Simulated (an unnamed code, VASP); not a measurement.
**One calculation of Si2W, two programs**

The input INCAR:

```
PREC = Accurate
ENCUT = 520
EDIFF = 1E-7
ISMEAR = 0
SIGMA = 0.03
LREAL = F
LASPH = T
NELM = 80
ALGO = Normal
ISIF = 2
LWAVE = F
LCHARG = F
GGA = CA
NBANDS = 43
```

Contents of KPOINTS:

```
regular mesh
0
Gamma
  9 9 6
```

File POSCAR:

```
Si2W
1.0
    4.5927688295      0.0000000000      0.0000000000
   -2.2963844148      3.9774544801      0.0000000000
    0.0000000000      0.0000000000      6.4496252673
Si W
6 3
Direct
    0.8255546399      0.6511092798      0.5000000000
    0.1744453601      0.8255546399      0.8333333333
    0.6511092798      0.8255546399      0.1666666667
    0.1744453601      0.3488907202      0.5000000000
    0.8255546399      0.1744453601      0.8333333333
    0.3488907202      0.1744453601      0.1666666667
    0.0000000000      0.5000000000      0.1666666667
    0.5000000000      0.5000000000      0.8333333333
    0.5000000000      0.0000000000      0.5000000000
```

Input for the unnamed code:

```yaml
crystal:
  lattice:
    - [4.5927688295, 0.0, 0.0]
    - [-2.2963844148, 3.9774544801, 0.0]
    - [0.0, 0.0, 6.4496252673]
  atoms:
    - { symbol: Si, position: [0.8255546399, 0.6511092798, 0.5] }
    - { symbol: Si, position: [0.1744453601, 0.8255546399, 0.8333333333] }
    - { symbol: Si, position: [0.6511092798, 0.8255546399, 0.1666666667] }
    - { symbol: Si, position: [0.1744453601, 0.3488907202, 0.5] }
    - { symbol: Si, position: [0.8255546399, 0.1744453601, 0.8333333333] }
    - { symbol: Si, position: [0.3488907202, 0.1744453601, 0.1666666667] }
    - { symbol: W, position: [0.0, 0.5, 0.1666666667] }
    - { symbol: W, position: [0.5, 0.5, 0.8333333333] }
    - { symbol: W, position: [0.5, 0.0, 0.5] }
basis:
  ecutwfc: 420
kpoints:
  mp_grid: { grid: [9, 9, 6] }
hamiltonian:
  xc: lda
  pseudopotentials: { kind: paw, paw: { folder: soft_1 } }
scf:
  occupations: { method: gaussian, width: 0.03 }
output:
  forces: true
  stress: true
  eigenvalues: true
```

Alike in both runs: task single point; functional LDA; k mesh 9 × 9 × 6; occupations gaussian, width 0.03 eV; no spin polarisation.

|  | VASP | unnamed code |
| --- | --- | --- |
| version | VASP 6.6.1 | unnamed code |
| potentials or method | VASP PAW LDA potentials, release 64 (Si, W_sv), cutoff 520 eV | scalar-relativistic, plane waves, PAW |
| valence electrons in the cell | 66 | 66 |

```tsv
	VASP	unnamed code	unnamed code less VASP
gap on the k mesh at the Fermi level (eV)	0.16	0.17	+0.006
least direct gap on the mesh (eV)	0.56	0.56	0.000
pressure (GPa)	3.0	2.2	-0.73
traceless stress, the component that is largest in VASP (GPa)	5.95	5.86	-0.081
rms of the force components (eV/Å)	0.645	0.640	-0.0055
```

LDA's correlation is that of Perdew and Zunger in VASP and of Perdew and Wang (1992) in the unnamed code. Atom by atom the forces differ by 0.006 eV/Å (rms over components).

Neither program's run includes spin-orbit coupling.

Cost of the runs:

|  | unnamed code | VASP |
| --- | --- | --- |
| wall time | 10 s | not given |
| run on | 4 threads | 1 core |
| processor | Arm Neoverse N1 | Intel Xeon 6975P-C (Granite Rapids) |
| launch command | `dft run input.yaml --threads 4 --pin off --max-ram 8192MiB --backend cpu --events-out ev --progress --plain --runs-dir out` | `mpirun -np 1 vasp_std > vasp.out` |

Each time is that of a single run on a host shared with other jobs, which can slow it. A run may also have computed things that aren't shown. The unnamed code was a development build.
